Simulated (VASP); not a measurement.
Runs of VASP 6.6.1 on CaF2. The structure is that of space group I4/mmm (No. 139), or close to it. The cells are those of the table. 

```tsv
cell	gap on the mesh (eV)	pressure (GPa)
a = 3.947, b = 3.947, c = 3.708 Å, angles 62.0, 62.0, 56.0°, 3 atoms	6.70	(b)
a = 3.875, b = 3.875, c = 3.554 Å, angles 62.7, 62.7, 54.6°, 3 atoms	6.64	(c)
a = 4.095, b = 4.095, c = 4.172 Å, angles 59.4, 59.4, 61.2°, 3 atoms	(a)	-9.0
a = 3.941, b = 3.941, c = 4.017 Å, angles 59.4, 59.4, 61.3°, 3 atoms	6.66	-3.5
```

Alike in all rows: task single point; level PBE; potentials or basis VASP PAW PBE potentials, release 64 (Ca_sv, F); no spin polarisation; k mesh 8 × 8 × 8; cutoff (eV) 600; smearing gaussian 0.05 eV.

Task: Fill in the values left out.

Result: (a) 6.08; (b) 2.8; (c) 12.0.

Caveats: the cell stands under tension (at least some runs); the stress differs along the axes, from -7 to 8 GPa (at least some runs); the stress differs along the axes, from -3 to 19 GPa (at least some runs).

A k mesh can miss the band edges.

Cost: 4 timed runs behind this (PBE single point; inputs of 3 atoms) took 28 to 57 s of wall time each, on one MPI rank of Intel Xeon Platinum 8259CL (Skylake/Cascade Lake). Launch command: `mpirun -np 1 vasp_std > vasp.out`. The hosts were shared with other jobs.
